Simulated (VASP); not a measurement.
Wanted: the native input for a VASP 6.6.1 run.

* Task: single point
* Functional: PBEsol
* Potentials or basis: VASP PAW PBE potentials, release 64 (Sn_d, Se)
* Cutoff: 500 eV
* k mesh: 7 × 7 × 7
* Occupations: fermi-dirac, width 0.01 eV
* Spin: no spin polarisation
* Dipole correction: no
* Further INCAR settings: ALGO = Normal; EDIFF = 1e-06; NBANDS = 17

The structure of SnSe lies in POSCAR:

```
SnSe
1.0
    0.0000000000      3.0100000000      2.9498000000
    3.0100000000      0.0000000000      2.9498000000
    3.0100000000      3.0100000000      0.0000000000
Sn Se
1 1
Direct
    0.0000000000      0.0000000000      0.0000000000
    0.5000000000      0.5000000000      0.5000000000
```

This cell differs from its parent crystal: zz strain of -2 %.

One way to write it, as run:

INCAR

```
SYSTEM = SnSe
  ALGO = Normal
  EDIFF = 1E-6
  ENCUT = 500
  GGA = PS
  GGA_COMPAT = .FALSE.
  ISIF = 2
  ISMEAR = -1
  LASPH = .TRUE.
  LCHARG = .TRUE.
  LELF = .TRUE.
  LREAL = .FALSE.
  LVHAR = .TRUE.
  LWAVE = .FALSE.
  NBANDS = 17
  NELM = 120
  PREC = Accurate
  SIGMA = 0.01
```

KPOINTS

```
k-points
0
G
  7 7 7
  0 0 0
```

Potentials or basis: VASP PAW PBE potentials, release 64 (Sn_d, Se).

Command:

```console
$ cat potpaw_PBE.64/Sn_d/POTCAR potpaw_PBE.64/Se/POTCAR > POTCAR
$ mpirun -np 1 vasp_std > vasp.out
```

It gave:

* Pressure: -0.8 GPa
* Band gap on the k mesh: 0.62 eV (least direct gap 0.64 eV)

Caveat: the cell differs from its parent crystal (zz strain of -2 %); semilocal functionals underestimate gaps, and a narrow one can read as zero; the PAW data sets were made with another functional, which shifts forces and pressure a little; spin-orbit coupling is left out, which moves the levels of the heavy elements.

It took 43 s on 1 thread of Intel Xeon 8259CL, with other jobs on the host, peak memory 0.19 GiB.
